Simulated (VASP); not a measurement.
# ZrS (P1) in VASP: further runs, part 2 of 3

VASP 6.6.1. Earlier steps stand in the parts before.

## 4. Single point, r2SCAN

Contents of POSCAR:

```
ZrS
1.0
    0.0023080796      2.5902278765      2.5784757875
    2.5712696779      0.0047062676      2.5760775994
    2.6034255351      2.6199855458     -0.0274495897
Zr S
1 1
Direct
   -0.0346920541      0.0104428030     -0.0023085666
    0.5223744442      0.4693739948      0.4883330470
```

Contents of INCAR.step1:

```
SYSTEM = ZrS
PREC = Accurate
ENCUT = 520
ISMEAR = 0
SIGMA = 0.1
LREAL = .False.
LASPH = .True.
NELM = 100
NBANDS = 16
GGA = PE
ALGO = Normal
EDIFF = 1E-4
LWAVE = .True.
LCHARG = .False.
```

Contents of INCAR.step2:

```
SYSTEM = ZrS
PREC = Accurate
ENCUT = 520
EDIFF = 1E-7
ISMEAR = 0
SIGMA = 0.1
LREAL = .False.
LASPH = .True.
NELM = 100
ALGO = Normal
ISIF = 2
LWAVE = .False.
LCHARG = .False.
METAGGA = R2SCAN
LMIXTAU = .True.
NBANDS = 16
ISTART = 1
```

Contents of KPOINTS:

```
Automatic mesh
0
Gamma
  4 4 4
  0 0 0
```

Potentials or basis: VASP PAW PBE potentials, release 64 (Zr_sv, S).

Run with:

```
cat potpaw_PBE.64/Zr_sv/POTCAR potpaw_PBE.64/S/POTCAR > POTCAR
cp INCAR.step1 INCAR
mpirun -np 1 vasp_std > vasp.out
cp INCAR.step2 INCAR
mpirun -np 1 vasp_std > vasp.out
```

OUTCAR:

```text
SYSTEM = ZrS
   PREC = Accurate
   ENCUT = 520
   EDIFF = 1E-7
   ISMEAR = 0
   LREAL = .False.
   LASPH = .True.
   NELM = 100
   ISIF = 2
   METAGGA = R2SCAN
   ISTART = 1

 ion  position               nearest neighbor table
   1  0.965  0.010  0.998-   2 2.46   2 2.48   2 2.56   2 2.64   2 2.72   2 2.73
   2  0.522  0.469  0.488-   1 2.46   1 2.48   1 2.56   1 2.64   1 2.72   1 2.73

  Warning from LATTYP: Got some problem with cell dimensions!
  Tried to take original basis but could not verify dimensions!
  LATTYP: Found a triclinic cell.
 ALAT       =     3.6548355867
 B/A-ratio  =     0.9958666290
 C/A-ratio  =     1.0074480859
 COS(alpha) =     0.0018468941
 COS(beta)  =     0.4931320666
 COS(gamma) =     0.5006896055

  Lattice vectors:

 A1 = (  -0.0023080796,  -2.5902278765,  -2.5784757875)
 A2 = (  -2.5712696779,  -0.0047062676,  -2.5760775994)
 A3 = (   2.6011174555,   0.0297576693,  -2.6059253772)

Analysis of symmetry for initial positions (statically):
=====================================================================
 Subroutine PRICEL returns:
 Original cell was already a primitive cell.

 Routine SETGRP: Setting up the symmetry group for a
 triclinic supercell.

[... 167 lines left out ...]

 val. band max:       11.1799465057   @ k =   0.2500  -0.0000  -0.0000
 cond. band min:      11.2340227068   @ k =   0.2500   0.2500  -0.0000
 fundamental gap:      0.0540762011
 Fermi energy:        11.2222067580

 k-point     1 :       0.0000    0.0000    0.0000
  band No.  band energies     occupation
      1     -40.3209      2.00000
      2     -17.6396      2.00000
      3     -17.6185      2.00000
      4     -17.6028      2.00000
      5      -5.6063      2.00000
      6       7.0233      2.00000
[... 433 lines left out ...]
      3     -17.7649      2.00000
      4     -17.7006      2.00000
      5      -4.3201      2.00000
      6       3.8177      2.00000
[... 8 lines left out ...]
     15      18.2600      0.00000
     16      20.2395      0.00000

 [... further k-points ...]

------------------------ aborting loop because EDIFF is reached ----------------------------------------

  FORCE on cell =-STRESS in cart. coord.  units (eV):
  Direction    XX          YY          ZZ          XY          YZ          ZX
  --------------------------------------------------------------------------------------
  -------------------------------------------------------------------------------------
  Total        1.5484503      1.1062161      0.7476414      0.0840248     -0.0028419      0.1672920
  in kB       71.1311196     50.8162210     34.3443816      3.8598454     -0.1305483      7.6848883
  external PRESSURE =      52.0972407 kB  Pullay stress =       0.0000000 kB

 VOLUME and BASIS-vectors are now :
 -----------------------------------------------------------------------------
  energy-cutoff  :      520.00
  volume of cell :       34.88
      direct lattice vectors                 reciprocal lattice vectors
     0.002308080  2.590227877  2.578475787    -0.193516478  0.194313297  0.192800311
     2.571269678  0.004706268  2.576077599     0.195731494 -0.192470475  0.193172505
     2.603425535  2.619985546 -0.027449590     0.190966936  0.189920933 -0.190957489

 POSITION                                       TOTAL-FORCE (eV/Angst)
 -----------------------------------------------------------------------------------
      2.62649      5.11435      2.48854        -1.198058      1.082032      0.380958
      2.47943      2.63470      2.54267         1.198058     -1.082032     -0.380958
 -----------------------------------------------------------------------------------
    total drift:                                0.000161      0.000475      0.000145

  FREE ENERGIE OF THE ION-ELECTRON SYSTEM (eV)
  ---------------------------------------------------
  free  energy   TOTEN  =       -33.7486372345 eV

  energy  without entropy=      -33.7341968348  energy(sigma->0) =      -33.74141703
```

Run time: 70 s. Hardware: 1 thread of Intel Xeon Platinum 8375C at 2.90GHz (Ice Lake), shared host; peak memory 0.17 GiB.

Results:

* Free energy: -33.7486 eV
* Pressure: 5.2 GPa
* Largest force: 1.659 eV/Å
* Band gap on the k mesh: zero (band 9 reaches 12.85 eV, above the bottom of band 10 at 10.14 eV)

Forces in eV/Å, atoms in the order of the input:
```
Zr  -1.198  1.082  0.381
S    1.198 -1.082 -0.381
```

Stress tensor (GPa, compression positive):
```
 7.11  0.39  0.77
 0.39  5.08 -0.01
 0.77 -0.01  3.43
```

Caveat: the k points lie up to 0.53 Å⁻¹ apart; the PAW data sets were made with another functional, which shifts forces and pressure a little.

## 5. Single point, r2SCAN

POSCAR is that of step 4.

Contents of INCAR.step1:

```
  PREC = Accurate
  ENCUT = 520
  ISMEAR = 0
  SIGMA = 0.1
  LREAL = F
  LASPH = T
  NELM = 80
  NBANDS = 16
  GGA = PE
  ALGO = Normal
  EDIFF = 1E-4
  LWAVE = T
  LCHARG = F
```

Contents of INCAR.step2:

```
  PREC = Accurate
  ENCUT = 520
  EDIFF = 1E-7
  ISMEAR = 0
  SIGMA = 0.1
  LREAL = F
  LASPH = T
  NELM = 80
  ALGO = Normal
  ISIF = 2
  LWAVE = F
  LCHARG = F
  METAGGA = R2SCAN
  LMIXTAU = T
  NBANDS = 16
  ISTART = 1
```

Contents of KPOINTS:

```
regular mesh
0
Gamma
  6 6 6
```

Potentials or basis: VASP PAW PBE potentials, release 64 (Zr_sv, S).

Run with:

```
cat potpaw_PBE.64/Zr_sv/POTCAR potpaw_PBE.64/S/POTCAR > POTCAR
cp INCAR.step1 INCAR
mpirun -np 1 vasp_std > vasp.out
cp INCAR.step2 INCAR
mpirun -np 1 vasp_std > vasp.out
```

OUTCAR:

```text
PREC = Accurate
   ENCUT = 520
   EDIFF = 1E-7
   ISMEAR = 0
   LREAL = F
   LASPH = T
   NELM = 80
   ISIF = 2
   METAGGA = R2SCAN
   ISTART = 1

 ion  position               nearest neighbor table
   1  0.965  0.010  0.998-   2 2.46   2 2.48   2 2.56   2 2.64   2 2.72   2 2.73
   2  0.522  0.469  0.488-   1 2.46   1 2.48   1 2.56   1 2.64   1 2.72   1 2.73

  Warning from LATTYP: Got some problem with cell dimensions!
  Tried to take original basis but could not verify dimensions!
  LATTYP: Found a triclinic cell.
 ALAT       =     3.6548355867
 B/A-ratio  =     0.9958666290
 C/A-ratio  =     1.0074480859
 COS(alpha) =     0.0018468941
 COS(beta)  =     0.4931320666
 COS(gamma) =     0.5006896055

  Lattice vectors:

 A1 = (  -0.0023080796,  -2.5902278765,  -2.5784757875)
 A2 = (  -2.5712696779,  -0.0047062676,  -2.5760775994)
 A3 = (   2.6011174555,   0.0297576693,  -2.6059253772)

Analysis of symmetry for initial positions (statically):
=====================================================================
 Subroutine PRICEL returns:
 Original cell was already a primitive cell.

 Routine SETGRP: Setting up the symmetry group for a
 triclinic supercell.

 Subroutine GETGRP returns: Found  1 space group operations
 (whereof  1 operations were pure point group operations)
 out of a pool of  2 trial point group operations.

The static configuration has the point symmetry C_1 .

Analysis of symmetry for dynamics (positions and initial velocities):
=====================================================================
 Subroutine PRICEL returns:
 Original cell was already a primitive cell.

 Routine SETGRP: Setting up the symmetry group for a
 triclinic supercell.

 Subroutine GETGRP returns: Found  1 space group operations
 (whereof  1 operations were pure point group operations)
 out of a pool of  2 trial point group operations.

The dynamic configuration has the point symmetry C_1 .

 Subroutine INISYM returns: Found  1 space group operations
 (whereof  1 operations are pure point group operations),
 and found     1 'primitive' translations

----------------------------------------------------------------------------------------

                                     Primitive cell

  volume of cell :      34.8777

  direct lattice vectors                    reciprocal lattice vectors
     0.002308080  2.590227877  2.578475787    -0.193516478  0.194313297  0.192800311
     2.571269678  0.004706268  2.576077599     0.195731494 -0.192470475  0.193172505
     2.603425535  2.619985546 -0.027449590     0.190966936  0.189920933 -0.190957489

  length of vectors
     3.654835587  3.639728795  3.693629957     0.335228645  0.335665485  0.330156166

  position of ions in fractional coordinates (direct lattice)
     0.965307946  0.010442803  0.997691433
     0.522374444  0.469373995  0.488333047

  ion indices of the primitive-cell ions
   primitive index   ion index
                 1           1
                 2           2

----------------------------------------------------------------------------------------

 KPOINTS: regular mesh

Automatic generation of k-mesh.
 Grid dimensions read from file:
 generate k-points for:    6    6    6

 Generating k-lattice:

  Cartesian coordinates                     Fractional coordinates (reciprocal lattice)
    -0.032252746  0.032385549  0.032133385     0.166666667  0.000000000 -0.000000000
     0.032621916 -0.032078413  0.032195417    -0.000000000  0.166666667 -0.000000000
     0.031827823  0.031653489 -0.031826248     0.000000000  0.000000000  0.166666667

  Length of vectors
     0.055871441  0.055944248  0.055026028

  Shift w.r.t. Gamma in fractional coordinates (k-lattice)
     0.000000000  0.000000000  0.000000000

 Subroutine IBZKPT returns following result:
 ===========================================

 Found    112 irreducible k-points:

 Following reciprocal coordinates:
            Coordinates               Weight
  0.000000  0.000000  0.000000      1.000000
  0.166667 -0.000000  0.000000      2.000000
  0.333333  0.000000  0.000000      2.000000
  0.500000 -0.000000 -0.000000      1.000000
  0.000000  0.166667 -0.000000      2.000000
  0.166667  0.166667  0.000000      2.000000
[... 16 lines left out ...]
  0.333333  0.000000  0.166667      2.000000
  0.500000 -0.000000  0.166667      2.000000
 [... further k-points ...]
   k-points           NKPTS =    112   k-points in BZ     NKDIM =    112   number of bands    NBANDS=     16
   number of dos      NEDOS =    301   number of ions     NIONS =      2
   total plane-waves  NPLWV =  21952
   dimension x,y,z NGX =    28 NGY =   28 NGZ =   28
   dimension x,y,z NGXF=    56 NGYF=   56 NGZF=   56
   ions per type =               1   1
   NGX,Y,Z   is equivalent  to a cutoff of  12.74, 12.79, 12.60 a.u.
   NGXF,Y,Z  is equivalent  to a cutoff of  25.47, 25.58, 25.20 a.u.
 SYSTEM =  unknown system
   PREC   = accura    normal or accurate (medium, high low for compatibility)
   ISTART =      1    job   : 0-new  1-cont  2-samecut
   ICHARG =      0    charge: 1-file 2-atom 10-const
   ISPIN  =      1    spin polarized calculation?
   LNONCOLLINEAR =      F non collinear calculations
   LSORBIT =      F    spin-orbit coupling
   LASPH  =      T    aspherical Exc in radial PAW
   ENCUT  =  520.0 eV  38.22 Ry    6.18 a.u.   6.80  6.77  6.87*2*pi/ulx,y,z
   NELM   =     80;   NELMIN=  2; NELMDL=  0     # of ELM steps
   EDIFF  = 0.1E-06   stopping-criterion for ELM
   LREAL  =      F    real-space projection
   EDIFFG = 0.1E-05   stopping-criterion for IOM
   NSW    =      0    number of steps for IOM
   IBRION =     -1    ionic relax: 0-MD 1-quasi-New 2-CG
   NFREE  =      0    steps in history (QN), initial steepest desc. (CG)
   ISIF   =      2    stress and relaxation
   ISYM   =      2    0-nonsym 1-usesym 2-fastsym
   POTIM  = 0.5000    time-step for ionic-motion
   TEBEG  =    0.0;   TEEND  =   0.0 temperature during run
   PSTRESS=    0.0 pullay stress
   NELECT =      18.0000    total number of electrons
   NUPDOWN=      -1.0000    fix difference up-down
   EMIN   =  10.00;   EMAX   =-10.00  energy-range for DOS
   EFERMI =   0.00;   METHOD = LEGACY
   ISMEAR =     0;   SIGMA  =   0.10  broadening in eV -4-tet -1-fermi 0-gaus
   EFERMI_NEDOS =   21; number of points for ismear=-14 and -15
   IALGO  =     38    algorithm
   IMIX   =      4    mixing-type and parameters
     AMIX     =   0.40;   BMIX     =  1.00
     AMIX_MAG =   1.60;   BMIX_MAG =  1.00
  volume/ion in A,a.u.               =      17.44       117.68
  Fermi-wavevector in a.u.,A,eV,Ry     =   1.313156  2.481505 23.461590  1.724378
  Thomas-Fermi vector in A             =   2.443498
   LORBIT       =      0    0 simple, 1 ext, 2 COOP (PROOUT), +10 PAW based schemes
   METAGGA = R2SCAN    functional components
   LHFCALC =     F    Hartree Fock is set to
   AEXX    =    0.0000 exact exchange contribution
   IVDW    =     0    specifies the selected vdW correction
   LEPSILON=     F    determine dielectric tensor
   LRPA    =     F    only Hartree local field effects (RPA)
 non-spin polarized calculation
 Gauss-broadening in eV      SIGMA  =   0.10
  energy-cutoff  :      520.00
  volume of cell :       34.88
 maximum number of plane-waves:       951
   NGX = 13   NGY = 13   NGZ = 13

 number of electron      18.0000000 magnetization

 Free energy of the ion-electron system (eV)
  ---------------------------------------------------
  ext. energy  EPLUGINS =         0.00000000
  ---------------------------------------------------
  free energy    TOTEN  =       -33.74826750 eV

  energy without entropy =      -33.74284175  energy(sigma->0) =      -33.74555463

 E-fermi :  11.3970     XC(G=0): -12.1600

 val. band max:       11.3906922965   @ k =  -0.3333   0.3333   0.5000
 cond. band min:      11.4180901135   @ k =  -0.1667   0.5000   0.1667
 fundamental gap:      0.0273978170
 Fermi energy:        11.3970316994

 k-point     1 :       0.0000    0.0000    0.0000
  band No.  band energies     occupation
      1     -40.3827      2.00000
      2     -17.6966      2.00000
      3     -17.6715      2.00000
      4     -17.6607      2.00000
      5      -5.5731      2.00000
      6       7.0590      2.00000
[... 433 lines left out ...]
      3     -17.7804      2.00000
      4     -17.7305      2.00000
      5      -4.0856      2.00000
      6       3.2473      2.00000
[... 8 lines left out ...]
     15      18.2328      0.00000
     16      19.5353      0.00000

 [... further k-points ...]

------------------------ aborting loop because EDIFF is reached ----------------------------------------

  FORCE on cell =-STRESS in cart. coord.  units (eV):
  Direction    XX          YY          ZZ          XY          YZ          ZX
  --------------------------------------------------------------------------------------
  -------------------------------------------------------------------------------------
  Total        1.6816461      1.1617799      0.8005148      0.1399701      0.0101920      0.1209112
  in kB       77.2497343     53.3686518     36.7732285      6.4298013      0.4681886      5.5542925
  external PRESSURE =      55.7972049 kB  Pullay stress =       0.0000000 kB

 VOLUME and BASIS-vectors are now :
 -----------------------------------------------------------------------------
  energy-cutoff  :      520.00
  volume of cell :       34.88
      direct lattice vectors                 reciprocal lattice vectors
     0.002308080  2.590227877  2.578475787    -0.193516478  0.194313297  0.192800311
     2.571269678  0.004706268  2.576077599     0.195731494 -0.192470475  0.193172505
     2.603425535  2.619985546 -0.027449590     0.190966936  0.189920933 -0.190957489

 POSITION                                       TOTAL-FORCE (eV/Angst)
 -----------------------------------------------------------------------------------
      2.62649      5.11435      2.48854        -0.805863      0.644986      0.249559
      2.47943      2.63470      2.54267         0.805863     -0.644986     -0.249559
 -----------------------------------------------------------------------------------
    total drift:                                0.000074      0.000715      0.000214

  FREE ENERGIE OF THE ION-ELECTRON SYSTEM (eV)
  ---------------------------------------------------
  free  energy   TOTEN  =       -33.7482675019 eV

  energy  without entropy=      -33.7428417513  energy(sigma->0) =      -33.74555463
```

Run time: 3.2 min. Hardware: 1 thread of Intel Xeon Platinum 8375C at 2.90GHz (Ice Lake), shared host; peak memory 0.2 GiB.

What came out:

```yaml
Free_energy: -33.7483 eV
Pressure: 5.6 GPa
Largest_force: 1.062 eV/Å
Band_gap_on_the_k_mesh: zero (band 9 reaches 12.82 eV, above the bottom of band 10 at 10.13 eV)
```

Forces on the atoms (eV/Å):
```
Zr  -0.806  0.645  0.250
S    0.806 -0.645 -0.250
```

Caveat: the PAW data sets were made with another functional, which shifts forces and pressure a little.

(Part 2 of 3 ends here.)
